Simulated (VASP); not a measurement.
# BiP in VASP: single point with HSE06

Aim: the single point of BiP with HSE06.

All numbers are computed with VASP 6.6.1; they aren't measurements. Logs are shortened: lines on timing, memory, paths and dates and some standing lists are left out, and cuts for length are marked.

## 1. The cell of the first run

The cell holds a slab with vacuum, 4 atoms: a = 4.417 Å, b = 3.999 Å, c = 29.754 Å, α = 90.00°, β = 90.00°, γ = 90.00°.

## 2. Single point, HSE06 (uniaxial x strain -3.0%)

File POSCAR:

```
BiP
1.0
    4.4170372948      0.0000000000      0.0000000000
    0.0000000000      3.9988837815      0.0000000000
    0.0000000000      0.0000000000     29.7541670231
P Bi
2 2
Direct
    0.0231161908      0.0000000000      0.3557220423
    0.9768838092      0.0000000000      0.2828439773
    0.4216091413      0.5000000000      0.3694560693
    0.5783908587      0.5000000000      0.2691099503
```

File INCAR.step1:

```
PREC = Accurate
ENCUT = 400
EDIFF = 1E-5
ISMEAR = -1
SIGMA = 0.02
LREAL = False
LASPH = True
NELM = 120
ALGO = Normal
ISIF = 2
LWAVE = True
LCHARG = False
LDIPOL = True
IDIPOL = 3
DIPOL = 0.5 0.5 0.319
GGA = PE
NBANDS = 28
GGA_COMPAT = False
NELMDL = -8
```

File INCAR.step2:

```
PREC = Accurate
ENCUT = 400
EDIFF = 1E-6
ISMEAR = -1
SIGMA = 0.02
LREAL = False
LASPH = True
NELM = 120
ALGO = Normal
ISIF = 2
LWAVE = False
LCHARG = False
LDIPOL = True
IDIPOL = 3
DIPOL = 0.5 0.5 0.319
GGA = PE
LHFCALC = True
HFSCREEN = 0.2079
PRECFOCK = Normal
ISTART = 1
NBANDS = 28
GGA_COMPAT = False
```

File KPOINTS:

```
regular mesh
0
Gamma
  4 4 1
```

Potentials or basis: VASP PAW PBE potentials, release 64 (P, Bi_d).

Launch:

```sh
cat potpaw_PBE.64/P/POTCAR potpaw_PBE.64/Bi_d/POTCAR > POTCAR
cp INCAR.step1 INCAR
mpirun -np 1 vasp_std > vasp.out
cp INCAR.step2 INCAR
mpirun -np 1 vasp_std > vasp.out
```

OUTCAR:

```text
PREC = Accurate
   ENCUT = 400
   EDIFF = 1E-6
   ISMEAR = -1
   LREAL = False
   LASPH = True
   NELM = 120
   ISIF = 2
   GGA = PE
   LHFCALC = True
   HFSCREEN = 0.2079
   PRECFOCK = Normal
   ISTART = 1

 ion  position               nearest neighbor table
   1  0.023  0.000  0.356-   2 2.18   3 2.69   3 2.69   3 3.35   3 3.35
   2  0.977  0.000  0.283-   1 2.18   4 2.69   4 2.69   4 3.35   4 3.35
   3  0.422  0.500  0.369-   1 2.69   1 2.69   4 3.06   1 3.35   1 3.35
   4  0.578  0.500  0.269-   2 2.69   2 2.69   3 3.06   2 3.35   2 3.35

  LATTYP: Found a simple orthorhombic cell.
 ALAT       =     3.9988837815
 B/A-ratio  =     1.1045675584
 C/A-ratio  =     7.4406180947

  Lattice vectors:

 A1 = (   0.0000000000,  -3.9988837815,   0.0000000000)
 A2 = (   4.4170372948,   0.0000000000,   0.0000000000)
 A3 = (   0.0000000000,   0.0000000000,  29.7541670231)

Analysis of symmetry for initial positions (statically):
=====================================================================
 Subroutine PRICEL returns:
 Original cell was already a primitive cell.

 Routine SETGRP: Setting up the symmetry group for a
 simple orthorhombic supercell.

 Subroutine GETGRP returns: Found  4 space group operations
 (whereof  2 operations were pure point group operations)
 out of a pool of  8 trial point group operations.

The static configuration has the point symmetry C_1h.
 The point group associated with its full space group is C_2h.

Analysis of symmetry for dynamics (positions and initial velocities):
=====================================================================
 Subroutine PRICEL returns:
 Original cell was already a primitive cell.

 Routine SETGRP: Setting up the symmetry group for a
 simple orthorhombic supercell.

 Subroutine GETGRP returns: Found  4 space group operations
 (whereof  2 operations were pure point group operations)
 out of a pool of  8 trial point group operations.

The dynamic configuration has the point symmetry C_1h.
 The point group associated with its full space group is C_2h.

 Subroutine INISYM returns: Found  4 space group operations
 (whereof  2 operations are pure point group operations),
 and found     1 'primitive' translations

----------------------------------------------------------------------------------------

                                     Primitive cell

  volume of cell :     525.5544

  direct lattice vectors                    reciprocal lattice vectors
     4.417037295  0.000000000  0.000000000     0.226396096  0.000000000  0.000000000
     0.000000000  3.998883782  0.000000000     0.000000000  0.250069783  0.000000000
     0.000000000  0.000000000 29.754167023     0.000000000  0.000000000  0.033608738

  length of vectors
     4.417037295  3.998883782 29.754167023     0.226396096  0.250069783  0.033608738

  position of ions in fractional coordinates (direct lattice)
     0.023116191  0.000000000  0.355722042
     0.976883809  0.000000000  0.282843977
     0.421609141  0.500000000  0.369456069
     0.578390859  0.500000000  0.269109950

  ion indices of the primitive-cell ions
   primitive index   ion index
                 1           1
                 2           2
                 3           3
                 4           4

----------------------------------------------------------------------------------------

 KPOINTS: regular mesh

Automatic generation of k-mesh.
 Grid dimensions read from file:
 generate k-points for:    4    4    1

 Generating k-lattice:

  Cartesian coordinates                     Fractional coordinates (reciprocal lattice)
     0.056599024  0.000000000  0.000000000     0.250000000  0.000000000  0.000000000
     0.000000000  0.062517446  0.000000000     0.000000000  0.250000000  0.000000000
     0.000000000  0.000000000  0.033608738     0.000000000  0.000000000  1.000000000

  Length of vectors
     0.056599024  0.062517446  0.033608738

  Shift w.r.t. Gamma in fractional coordinates (k-lattice)
     0.000000000  0.000000000  0.000000000

 Subroutine IBZKPT returns following result:
 ===========================================

 Found      9 irreducible k-points:

 Following reciprocal coordinates:
            Coordinates               Weight
  0.000000  0.000000  0.000000      1.000000
  0.250000  0.000000  0.000000      2.000000
  0.500000  0.000000  0.000000      1.000000
  0.000000  0.250000  0.000000      2.000000
  0.250000  0.250000  0.000000      4.000000
  0.500000  0.250000  0.000000      2.000000
  0.000000  0.500000  0.000000      1.000000
  0.250000  0.500000  0.000000      2.000000
  0.500000  0.500000  0.000000      1.000000
   k-points           NKPTS =      9   k-points in BZ     NKDIM =     16   number of bands    NBANDS=     28
   number of dos      NEDOS =    301   number of ions     NIONS =      4
   total plane-waves  NPLWV = 164640
   dimension x,y,z NGX =    30 NGY =   28 NGZ =  196
   dimension x,y,z NGXF=    60 NGYF=   56 NGZF=  392
   ions per type =               2   2
   NGX,Y,Z   is equivalent  to a cutoff of  11.29, 11.64, 10.95 a.u.
   NGXF,Y,Z  is equivalent  to a cutoff of  22.58, 23.28, 21.90 a.u.
 SYSTEM =  unknown system
   PREC   = accura    normal or accurate (medium, high low for compatibility)
   ISTART =      1    job   : 0-new  1-cont  2-samecut
   ICHARG =      0    charge: 1-file 2-atom 10-const
   ISPIN  =      1    spin polarized calculation?
   LNONCOLLINEAR =      F non collinear calculations
   LSORBIT =      F    spin-orbit coupling
   LASPH  =      T    aspherical Exc in radial PAW
   ENCUT  =  400.0 eV  29.40 Ry    5.42 a.u.   7.20  6.52 48.52*2*pi/ulx,y,z
   NELM   =    120;   NELMIN=  2; NELMDL=  0     # of ELM steps
   EDIFF  = 0.1E-05   stopping-criterion for ELM
   LREAL  =      F    real-space projection
   EDIFFG = 0.1E-04   stopping-criterion for IOM
   NSW    =      0    number of steps for IOM
   IBRION =     -1    ionic relax: 0-MD 1-quasi-New 2-CG
   NFREE  =      0    steps in history (QN), initial steepest desc. (CG)
   ISIF   =      2    stress and relaxation
   ISYM   =      3    0-nonsym 1-usesym 2-fastsym
   POTIM  = 0.5000    time-step for ionic-motion
   TEBEG  =    0.0;   TEEND  =   0.0 temperature during run
   PSTRESS=    0.0 pullay stress
   NELECT =      40.0000    total number of electrons
   NUPDOWN=      -1.0000    fix difference up-down
   EMIN   =  10.00;   EMAX   =-10.00  energy-range for DOS
   EFERMI =   0.00;   METHOD = LEGACY
   ISMEAR =    -1;   SIGMA  =   0.02  broadening in eV -4-tet -1-fermi 0-gaus
   EFERMI_NEDOS =   21; number of points for ismear=-14 and -15
   IALGO  =     38    algorithm
   IMIX   =      1    mixing-type and parameters
     AMIX     =   0.40;   BMIX     =  1.00
     AMIX_MAG =   1.60;   BMIX_MAG =  1.00
  volume/ion in A,a.u.               =     131.39       886.65
  Fermi-wavevector in a.u.,A,eV,Ry     =   0.693781  1.311056  6.548917  0.481332
  Thomas-Fermi vector in A             =   1.776090
   LORBIT       =      0    0 simple, 1 ext, 2 COOP (PROOUT), +10 PAW based schemes
   GGA     = PE    functional components
   LHFCALC =     T    Hartree Fock is set to
   PRECFOCK=normal    Normal, Fast or Accurate (Low or Medium for compatibility)
   ENCUT4O =  -1.0   cutoff for four orbital integrals eV
   NKREDX  =     1    reduce k-point grid by
   NKREDY  =     1    reduce k-point grid by
   NKREDZ  =     1    reduce k-point grid by
   AEXX    =    0.2500 exact exchange contribution
   HFSCREEN=    0.2079 screening length (either q_TF or 0.3 A-1)
   HFSCREENC=   0.2079 screening length for correlation (either q_TF or 0.3 A-1)
   ENCUTFOCK=  -1.0 apply spherical cutoff to Coloumb kernel
   IVDW    =     0    specifies the selected vdW correction
   LEPSILON=     F    determine dielectric tensor
   LRPA    =     F    only Hartree local field effects (RPA)
 non-spin polarized calculation
  energy-cutoff  :      400.00
  volume of cell :      525.55
 maximum number of plane-waves:      9590
 NGX is ok and might be reduce to    30
  NGX = 24; NGY = 20; NGZ =150

 number of electron      40.0000010 magnetization

 dipolmoment           0.000000      0.000000     -0.000015 electrons x Angstroem

 Free energy of the ion-electron system (eV)
  ---------------------------------------------------
  ext. energy  EPLUGINS =         0.00000000
  ---------------------------------------------------
  free energy    TOTEN  =       -21.46733628 eV

  energy without entropy =      -21.46733605  energy(sigma->0) =      -21.46733616

 E-fermi :  -1.5278     XC(G=0):  -2.0933

 val. band max:       -1.7792983868   @ k =   0.5000   0.0000   0.0000
 cond. band min:      -1.2763162488   @ k =   0.0000   0.0000   0.0000
 fundamental gap:      0.5029821380
 Fermi energy:        -1.5278119232

 k-point     1 :       0.0000    0.0000    0.0000
  band No.  band energies     occupation
      1     -26.8846      2.00000
      2     -26.7919      2.00000
      3     -26.7902      2.00000
      4     -26.7750      2.00000
      5     -26.7667      2.00000
      6     -26.7316      2.00000
[... 20 lines left out ...]
     27       2.1095      0.00000
     28       2.6127      0.00000

 k-point     2 :       0.2500    0.0000    0.0000
  band No.  band energies     occupation
      1     -26.8838      2.00000
      2     -26.7937      2.00000
      3     -26.7875      2.00000
      4     -26.7784      2.00000
      5     -26.7602      2.00000
      6     -26.7321      2.00000
[... 20 lines left out ...]
     27       2.4769      0.00000
     28       2.5726      0.00000

 k-point     3 :       0.5000    0.0000    0.0000
  band No.  band energies     occupation
      1     -26.8831      2.00000
      2     -26.7956      2.00000
      3     -26.7851      2.00000
      4     -26.7818      2.00000
      5     -26.7537      2.00000
      6     -26.7325      2.00000
[... 151 lines left out ...]
      3     -26.8040      2.00000
      4     -26.7721      2.00000
      5     -26.7521      2.00000
      6     -26.7360      2.00000
[... 20 lines left out ...]
     27       3.2394      0.00000
     28       4.1565      0.00000

 k-point     9 :       0.5000    0.5000    0.0000
  band No.  band energies     occupation
      1     -26.8638      2.00000
      2     -26.8153      2.00000
      3     -26.8106      2.00000
      4     -26.7702      2.00000
      5     -26.7515      2.00000
      6     -26.7296      2.00000
[... 20 lines left out ...]
     27       4.6294      0.00000
     28       5.2726      0.00000

------------------------ aborting loop because EDIFF is reached ----------------------------------------

 vacuum level on the upper side and lower side of the slab       (xc-potential included)        -0.096        -0.096

  FORCE on cell =-STRESS in cart. coord.  units (eV):
  Direction    XX          YY          ZZ          XY          YZ          ZX
  --------------------------------------------------------------------------------------
  -------------------------------------------------------------------------------------
  Total        0.0878014      0.4850243     -1.3539901      0.0000000      0.0000000     -0.1711127
  in kB        0.2676667      1.4786194     -4.1277028      0.0000000      0.0000000     -0.5216451
  external PRESSURE =      -0.7938056 kB  Pullay stress =       0.0000000 kB

 VOLUME and BASIS-vectors are now :
 -----------------------------------------------------------------------------
  energy-cutoff  :      400.00
  volume of cell :      525.55
      direct lattice vectors                 reciprocal lattice vectors
     4.417037295  0.000000000  0.000000000     0.226396096  0.000000000  0.000000000
     0.000000000  3.998883782  0.000000000     0.000000000  0.250069783  0.000000000
     0.000000000  0.000000000 29.754167023     0.000000000  0.000000000  0.033608738

 POSITION                                       TOTAL-FORCE (eV/Angst)
 -----------------------------------------------------------------------------------
      0.10211      0.00000     10.58421         0.056929      0.000000     -0.114291
      4.31493      0.00000      8.41579        -0.056929      0.000000      0.114291
      1.86226      1.99944     10.99286        -0.097916      0.000000     -0.353435
      2.55477      1.99944      8.00714         0.097916      0.000000      0.353435
 -----------------------------------------------------------------------------------
    total drift:                               -0.000070      0.000000     -0.000109

  FREE ENERGIE OF THE ION-ELECTRON SYSTEM (eV)
  ---------------------------------------------------
  free  energy   TOTEN  =       -21.4673362812 eV

  energy  without entropy=      -21.4673360464  energy(sigma->0) =      -21.46733616

 vacuum level on the upper side and lower side of the slab         1.983         1.983
```

Run time: 41 min. Hardware: 1 thread of Intel Xeon 8259CL, shared host; peak memory 0.64 GiB.

What came out:

- Free energy: -21.4673 eV
- Largest force: 0.367 eV/Å
- Band gap on the k mesh: 0.50 eV (least direct gap 0.66 eV)

Forces on the atoms (eV/Å):
```
P    0.057  0.000 -0.114
P   -0.057  0.000  0.114
Bi  -0.098  0.000 -0.353
Bi   0.098  0.000  0.353
```

Caveat: the cell differs from its parent crystal (uniaxial x strain -3.0%); the PAW data sets were made with another functional, which shifts forces and pressure a little; spin-orbit coupling is left out, which moves the levels of the heavy elements.
